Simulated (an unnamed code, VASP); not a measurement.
## One calculation of P, two programs

```
CELL_PARAMETERS angstrom
2.50001 0.00000 0.00000
0.00000 2.50001 0.00000
0.00000 0.00000 2.36749
ATOMIC_POSITIONS crystal
P 0.00000 0.00000 0.50000
```

Alike in both runs: functional PBE; k mesh 8 × 8 × 6; occupations gaussian, width 0.1 eV; no spin polarisation.

The unnamed code relaxed the structure, and its values are those at the end. VASP's run is a single point on that final structure, the one shown.

|  | VASP | unnamed code |
| --- | --- | --- |
| version | VASP 6.6.1 | unnamed code |
| potentials or method | VASP PAW PBE potentials, release 64 (P) | scalar-relativistic, plane waves, PAW |
| plane-wave cutoff (eV) | 520 | 420 |
| valence electrons in the cell | 5 | 5 |

The unnamed code gave:

- gap on the k mesh at the Fermi level (eV): none
- pressure (GPa): 0.0

Q: What did VASP give for the same quantities?

A: gap on the k mesh at the Fermi level (eV): none; pressure (GPa): -0.2.

A gap of «none» marks a metal or a gap that the smearing closes.

The k mesh is coarse, so the values compare programs but aren't converged.

How long it took:

- unnamed code: 5.8 s of wall time on 1 thread of an Intel Xeon Platinum 8375C (Ice Lake), started by `dft run input.yaml --threads 1 --pin off --max-ram 2048MiB --backend cpu --events-out ev --progress --plain --runs-dir out`.

Each time is that of a single run on a shared host, so it is rough. The unnamed code's time covers its whole relaxation, of 9 steps. The unnamed code was a development build.
